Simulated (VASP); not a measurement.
Write the native input for VASP 6.6.1 that does the following.

| Item | Value |
| --- | --- |
| Task | relaxation of cell and atoms |
| Functional | PBE |
| Potentials or basis | VASP PAW PBE potentials, release 64 (Mg) |
| Cutoff | 600 eV |
| k mesh | 16 × 16 × 9 |
| Occupations | fermi-dirac, width 0.05 eV |
| Spin | no spin polarisation |
| Dipole correction | no |
| Further INCAR settings | ALGO = Normal; EDIFF = 1e-07; IBRION = 2; EDIFFG = -0.005; NSW = 60; ISIF = 3 |

The structure of Mg lies in POSCAR:

```
Mg
1.0
    3.1976727045      0.0000000000      0.0000000000
   -1.5988363523      2.7692657951      0.0000000000
    0.0000000000      0.0000000000      5.1802297813
Mg
2
Direct
    0.3333333333      0.6666666667      0.2500000000
    0.6666666667      0.3333333333      0.7500000000
```

These files were run (other wordings do the same):

INCAR

```
PREC = Accurate
ENCUT = 600
EDIFF = 1E-7
ISMEAR = -1
SIGMA = 0.05
LREAL = F
LASPH = T
NELM = 120
ALGO = Normal
ISIF = 3
LWAVE = F
LCHARG = F
GGA = PE
IBRION = 2
NSW = 60
EDIFFG = -0.005
GGA_COMPAT = F
NELMIN = 4
```

KPOINTS

```
Automatic mesh
0
Gamma
  16 16 9
```

Potentials or basis: VASP PAW PBE potentials, release 64 (Mg).

Run with:

```console
$ cat potpaw_PBE.64/Mg/POTCAR > POTCAR
$ mpirun -np 1 vasp_std > vasp.out
```

Results of the run:

| Property | Result |
| --- | --- |
| Relaxed volume | 22.87 Å³/atom |
| Relaxed cell | a = 3.197 Å, b = 3.197 Å, c = 5.169 Å, α = 90.00°, β = 90.00°, γ = 120.00° |
| Space group after relaxing (to 0.1 Å) | P6_3/mmc (No. 194) |
| Energy gained by relaxing | 0.0 meV/atom |
| Ionic steps | 5 |
| Pressure after relaxing | 0.0 GPa |
| Band gap on the k mesh | zero (bands 2 and 3 overlap by 2.19 eV) |

Run time: 63 s on 1 thread of Intel Xeon 8481C (shared host), peak memory 0.22 GiB.
